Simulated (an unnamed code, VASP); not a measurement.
**Te in VASP and in the unnamed code**

```
Te
1.0
     5.94167    0.00000    0.00000
    -2.97083    5.14564    0.00000
     0.00000    0.00000   23.80000
Te
3
Cartesian
  2.9708 0.0000 7.0000
  -1.4854 2.5728 7.0000
  1.4854 2.5728 7.0000
```

Alike in both runs: functional PBE; k mesh 3 × 3 × 1; occupations gaussian, width 0.1 eV; no spin polarisation.

The unnamed code relaxed the structure, and its values are those at the end. VASP's run is a single point on that final structure, the one shown.

```csv
,VASP,unnamed code
version,VASP 6.6.1,unnamed code
potentials or method,"VASP PAW PBE potentials, release 64 (Te)","scalar-relativistic, plane waves, PAW"
plane-wave cutoff (eV),400,420
valence electrons in the cell,18,48
```

```csv
,VASP,unnamed code,unnamed code less VASP
gap on the k mesh at the Fermi level (eV),0.44,0.44,-0.004
least direct gap on the mesh (eV),0.53,0.53,-0.004
```

With one functional, cell and mesh, what is left measures potentials, basis and numerics. VASP's potentials hold 18 valence electrons a cell and the unnamed code's 48, so a difference there can come from the potentials and not from the codes. The unnamed code's warnings: slab cell height set.

Neither program's run includes spin-orbit coupling.

How long it took:

- unnamed code: 39 s of wall time on 1 thread of an AMD EPYC 7R43 (Zen 3), started by `dft run input.yaml --threads 1 --pin off --max-ram 2048MiB --backend cpu --events-out ev --progress --plain --runs-dir out`.

Each run was timed once on a host shared with other jobs, which can slow it. The unnamed code's time covers its whole relaxation, of 6 steps. The unnamed code was a development build. These times show the scale of the cost.
